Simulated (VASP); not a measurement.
# SiRu (Pm-3m) in VASP: notebook, part 2 of 2

VASP 6.6.1. The steps go on from the part before.

### 3 Single point, PBE

INCAR

```
ALGO = Normal
EDIFF = 1E-6
ENCUT = 500
GGA = PE
GGA_COMPAT = False
ISIF = 2
ISMEAR = 0
LASPH = True
LCHARG = False
LREAL = False
LWAVE = False
NBANDS = 16
NELM = 120
PREC = Accurate
SIGMA = 0.05
```

KPOINTS

```
k-points
0
Gamma
  12 12 12
```

POSCAR

```
SiRu
1.0
    2.9161240700      0.0000000000      0.0000000000
    0.0000000000      2.9161240700      0.0000000000
    0.0000000000      0.0000000000      2.9161240700
Si Ru
1 1
Direct
    0.5000000000      0.5000000000      0.5000000000
    0.0000000000      0.0000000000      0.0000000000
```

Potentials or basis: VASP PAW PBE potentials, release 64 (Si, Ru_pv).

On the command line:

```bash
$ cat potpaw_PBE.64/Si/POTCAR potpaw_PBE.64/Ru_pv/POTCAR > POTCAR
$ mpirun -np 1 vasp_std > vasp.out
```

OUTCAR:

```text
EDIFF = 1E-6
   ENCUT = 500
   GGA = PE
   ISIF = 2
   ISMEAR = 0
   LASPH = True
   LREAL = False
   NELM = 120
   PREC = Accurate

 ion  position               nearest neighbor table
   1  0.500  0.500  0.500-   2 2.53   2 2.53   2 2.53   2 2.53   2 2.53   2 2.53   2 2.53   2 2.53

   2  0.000  0.000  0.000-   1 2.53   1 2.53   1 2.53   1 2.53   1 2.53   1 2.53   1 2.53   1 2.53

  LATTYP: Found a simple cubic cell.
 ALAT       =     2.9161240700

  Lattice vectors:

 A1 = (   2.9161240700,   0.0000000000,   0.0000000000)
 A2 = (   0.0000000000,   2.9161240700,   0.0000000000)
 A3 = (   0.0000000000,   0.0000000000,   2.9161240700)

Analysis of symmetry for initial positions (statically):
=====================================================================
 Subroutine PRICEL returns:
 Original cell was already a primitive cell.

 Routine SETGRP: Setting up the symmetry group for a
 simple cubic supercell.

 Subroutine GETGRP returns: Found 48 space group operations
 (whereof 48 operations were pure point group operations)
 out of a pool of 48 trial point group operations.

The static configuration has the point symmetry O_h .
[... 161 lines left out ...]

 E-fermi :  13.4730     XC(G=0): -13.2476

 val. band max:       13.4408103637   @ k =   0.5000   0.5000   0.4167
 cond. band min:      13.4745180524   @ k =   0.5000   0.4167   0.2500
 fundamental gap:      0.0337076887
 Fermi energy:        13.4729697220

 k-point     1 :       0.0000    0.0000    0.0000
  band No.  band energies     occupation
      1     -29.4115      2.00000
      2     -29.4115      2.00000
      3     -29.4115      2.00000
      4       0.2314      2.00000
      5       8.3128      2.00000
      6       8.3129      2.00000
[... 433 lines left out ...]
      3     -29.3693      2.00000
      4       3.8491      2.00000
      5       7.3059      2.00000
      6       9.1517      2.00000
[... 8 lines left out ...]
     15      24.4580      0.00000
     16      27.2450      0.00000

 [... further k-points ...]

------------------------ aborting loop because EDIFF is reached ----------------------------------------

  FORCE on cell =-STRESS in cart. coord.  units (eV):
  Direction    XX          YY          ZZ          XY          YZ          ZX
  --------------------------------------------------------------------------------------
  -------------------------------------------------------------------------------------
  Total        0.8479618      0.8479618      0.8479618      0.0000000      0.0000000      0.0000000
  in kB       54.7859114     54.7859114     54.7859114      0.0000000      0.0000000      0.0000000
  external PRESSURE =      54.7859114 kB  Pullay stress =       0.0000000 kB

 VOLUME and BASIS-vectors are now :
 -----------------------------------------------------------------------------
  energy-cutoff  :      500.00
  volume of cell :       24.80
      direct lattice vectors                 reciprocal lattice vectors
     2.916124070  0.000000000  0.000000000     0.342920938  0.000000000  0.000000000
     0.000000000  2.916124070  0.000000000     0.000000000  0.342920938  0.000000000
     0.000000000  0.000000000  2.916124070     0.000000000  0.000000000  0.342920938

 POSITION                                       TOTAL-FORCE (eV/Angst)
 -----------------------------------------------------------------------------------
      1.45806      1.45806      1.45806         0.000000      0.000000      0.000000
      0.00000      0.00000      0.00000         0.000000      0.000000      0.000000
 -----------------------------------------------------------------------------------
    total drift:                               -0.000000      0.000000      0.000000

  FREE ENERGIE OF THE ION-ELECTRON SYSTEM (eV)
  ---------------------------------------------------
  free  energy   TOTEN  =       -15.8958188800 eV

  energy  without entropy=      -15.8951699022  energy(sigma->0) =      -15.89549439
```

It took 10 s on 1 thread of AMD EPYC 9R45 (Zen 5), shared host; peak memory 0.13 GiB.

What came out:

| Property | Result |
| --- | --- |
| Free energy | -15.8958 eV |
| Pressure | 5.5 GPa |
| Band gap on the k mesh | zero (bands 9 and 10 overlap by 0.86 eV) |

Levels at points of the mesh, in eV from the Fermi level:
| k point | band 7 | band 8 | band 9 | band 10 | band 11 | band 12 |
| --- | --- | --- | --- | --- | --- | --- |
| (0.00, 0.00, 0.00) | -0.93 | -0.93 | -0.93 | 2.61 | 2.61 | 2.61 |
| (0.50, 0.00, 0.00) | -3.37 | -3.37 | -0.59 | 1.16 | 5.40 | 8.87 |
| (0.50, 0.50, 0.00) | -4.29 | -2.51 | -2.51 | 0.67 | 3.28 | 4.45 |
| (0.50, 0.50, 0.50) | -3.25 | 0.77 | 0.77 | 2.78 | 2.78 | 2.78 |

Caveat: the cell stands under pressure.

### 4 Single point, LDA

INCAR

```
SYSTEM = SiRu
PREC = Accurate
ENCUT = 500
EDIFF = 1E-6
ISMEAR = 0
SIGMA = 0.05
LREAL = .False.
LASPH = .True.
NELM = 120
ALGO = Normal
ISIF = 2
LWAVE = .False.
LCHARG = .False.
GGA = CA
NBANDS = 16
GGA_COMPAT = .False.
```

KPOINTS

```
Automatic mesh
0
Gamma
  12 12 12
  0 0 0
```

POSCAR is that of step 3.

Potentials or basis: VASP PAW LDA potentials, release 64 (Si, Ru_pv).

On the command line:

```bash
$ cat potpaw_LDA.64/Si/POTCAR potpaw_LDA.64/Ru_pv/POTCAR > POTCAR
$ mpirun -np 1 vasp_std > vasp.out
```

OUTCAR:

```text
SYSTEM = SiRu
   PREC = Accurate
   ENCUT = 500
   EDIFF = 1E-6
   ISMEAR = 0
   LREAL = .False.
   LASPH = .True.
   NELM = 120
   ISIF = 2
   GGA = CA

 ion  position               nearest neighbor table
   1  0.500  0.500  0.500-   2 2.53   2 2.53   2 2.53   2 2.53   2 2.53   2 2.53   2 2.53   2 2.53

   2  0.000  0.000  0.000-   1 2.53   1 2.53   1 2.53   1 2.53   1 2.53   1 2.53   1 2.53   1 2.53

  LATTYP: Found a simple cubic cell.
 ALAT       =     2.9161240700

  Lattice vectors:

 A1 = (   2.9161240700,   0.0000000000,   0.0000000000)
 A2 = (   0.0000000000,   2.9161240700,   0.0000000000)
 A3 = (   0.0000000000,   0.0000000000,   2.9161240700)

Analysis of symmetry for initial positions (statically):
=====================================================================
 Subroutine PRICEL returns:
 Original cell was already a primitive cell.

 Routine SETGRP: Setting up the symmetry group for a
 simple cubic supercell.

 Subroutine GETGRP returns: Found 48 space group operations
 (whereof 48 operations were pure point group operations)
 out of a pool of 48 trial point group operations.

The static configuration has the point symmetry O_h .

Analysis of symmetry for dynamics (positions and initial velocities):
[... 161 lines left out ...]

 val. band max:       13.3430531279   @ k =   0.4167   0.4167   0.3333
 cond. band min:      13.3905113507   @ k =   0.5000   0.4167   0.2500
 fundamental gap:      0.0474582229
 Fermi energy:        13.3859879709

 k-point     1 :       0.0000    0.0000    0.0000
  band No.  band energies     occupation
      1     -29.2982      2.00000
      2     -29.2982      2.00000
      3     -29.2982      2.00000
      4       0.1821      2.00000
      5       8.1946      2.00000
      6       8.1946      2.00000
[... 433 lines left out ...]
      3     -29.2552      2.00000
      4       3.7891      2.00000
      5       7.2231      2.00000
      6       9.0901      2.00000
[... 8 lines left out ...]
     15      23.9450      0.00000
     16      27.1355      0.00000

 [... further k-points ...]

------------------------ aborting loop because EDIFF is reached ----------------------------------------

  FORCE on cell =-STRESS in cart. coord.  units (eV):
  Direction    XX          YY          ZZ          XY          YZ          ZX
  --------------------------------------------------------------------------------------
  -------------------------------------------------------------------------------------
  Total       -0.8794413     -0.8794413     -0.8794413     -0.0000000     -0.0000000      0.0000000
  in kB      -56.8197695    -56.8197695    -56.8197695     -0.0000000     -0.0000000      0.0000000
  external PRESSURE =     -56.8197695 kB  Pullay stress =       0.0000000 kB

 VOLUME and BASIS-vectors are now :
 -----------------------------------------------------------------------------
  energy-cutoff  :      500.00
  volume of cell :       24.80
      direct lattice vectors                 reciprocal lattice vectors
     2.916124070  0.000000000  0.000000000     0.342920938  0.000000000  0.000000000
     0.000000000  2.916124070  0.000000000     0.000000000  0.342920938  0.000000000
     0.000000000  0.000000000  2.916124070     0.000000000  0.000000000  0.342920938

 POSITION                                       TOTAL-FORCE (eV/Angst)
 -----------------------------------------------------------------------------------
      1.45806      1.45806      1.45806         0.000000      0.000000      0.000000
      0.00000      0.00000      0.00000         0.000000      0.000000      0.000000
 -----------------------------------------------------------------------------------
    total drift:                                0.000000      0.000000      0.000000

  FREE ENERGIE OF THE ION-ELECTRON SYSTEM (eV)
  ---------------------------------------------------
  free  energy   TOTEN  =       -18.0512965280 eV

  energy  without entropy=      -18.0506589075  energy(sigma->0) =      -18.05097772
```

Wall time 10 s (1 thread of AMD EPYC 9R45 (Zen 5), shared host); peak memory 0.12 GiB.

What came out:

```yaml
Free_energy: -18.0513 eV
Pressure: -5.7 GPa
Band_gap_on_the_k_mesh: zero (bands 9 and 10 overlap by 0.87 eV)
```

Caveat: the cell stands under tension.

### 5 Single point, PBE

This run uses another cell than the first one, of 13.89 Å³/atom.

INCAR

```
SYSTEM = SiRu
  ALGO = Normal
  EDIFF = 1E-6
  ENCUT = 500
  GGA = PE
  GGA_COMPAT = .FALSE.
  ISIF = 2
  ISMEAR = 0
  LASPH = .TRUE.
  LCHARG = .TRUE.
  LELF = .TRUE.
  LREAL = .FALSE.
  LVHAR = .TRUE.
  LWAVE = .FALSE.
  NBANDS = 16
  NELM = 120
  PREC = Accurate
  SIGMA = 0.05
```

KPOINTS

```
k-points
0
G
  12 12 12
  0 0 0
```

POSCAR

```
SiRu
1.0
    3.0283914067      0.0000000000      0.0000000000
    0.0000000000      3.0283914067      0.0000000000
    0.0000000000      0.0000000000      3.0283914067
Si Ru
1 1
Direct
    0.5000000000      0.5000000000      0.5000000000
    0.0000000000      0.0000000000      0.0000000000
```

Potentials or basis: VASP PAW PBE potentials, release 64 (Si, Ru_pv).

On the command line:

```bash
$ cat potpaw_PBE.64/Si/POTCAR potpaw_PBE.64/Ru_pv/POTCAR > POTCAR
$ mpirun -np 1 vasp_std > vasp.out
```

Wall time 11 s (1 thread of AMD EPYC 9R45 (Zen 5), shared host); peak memory 0.13 GiB.

It converged, with:

- Free energy: -15.7499 eV
- Pressure: -18.7 GPa
- Band gap on the k mesh: zero (bands 9 and 10 overlap by 0.98 eV)

Levels at points of the mesh, in eV from the Fermi level:
```tsv
k point	band 7	band 8	band 9	band 10	band 11	band 12
(0.00, 0.00, 0.00)	-0.76	-0.76	-0.76	2.44	2.44	2.44
(0.50, 0.00, 0.00)	-2.86	-2.86	-0.49	0.97	5.79	7.83
(0.50, 0.50, 0.00)	-3.84	-2.07	-2.07	0.56	2.49	3.94
(0.50, 0.50, 0.50)	-3.52	0.65	0.65	2.79	2.79	2.79
```

Caveat: the cell stands under tension.

### 6 The runs side by side

```csv
level,potentials or basis,cell,gap on the mesh (eV),pressure (GPa)
PBE,"VASP PAW PBE potentials, release 64 (Si, Ru_pv)","a = 2.916 Å, 2 atoms",none,5.5
LDA,"VASP PAW LDA potentials, release 64 (Si, Ru_pv)","a = 2.916 Å, 2 atoms",none,-5.7
PBE,"VASP PAW PBE potentials, release 64 (Si, Ru_pv)","a = 3.028 Å, 2 atoms",none,-18.7
```

Alike in all rows: task single point; no spin polarisation; k mesh 12 × 12 × 12; cutoff (eV) 500; smearing gaussian 0.05 eV.

Caveats: the cell stands under tension (at least some runs); the cell stands under pressure (at least some runs).

Absolute energies hang on the potentials; compare differences alone.

The gap in the log of VASP goes by the Fermi energy; the results here count the filled bands.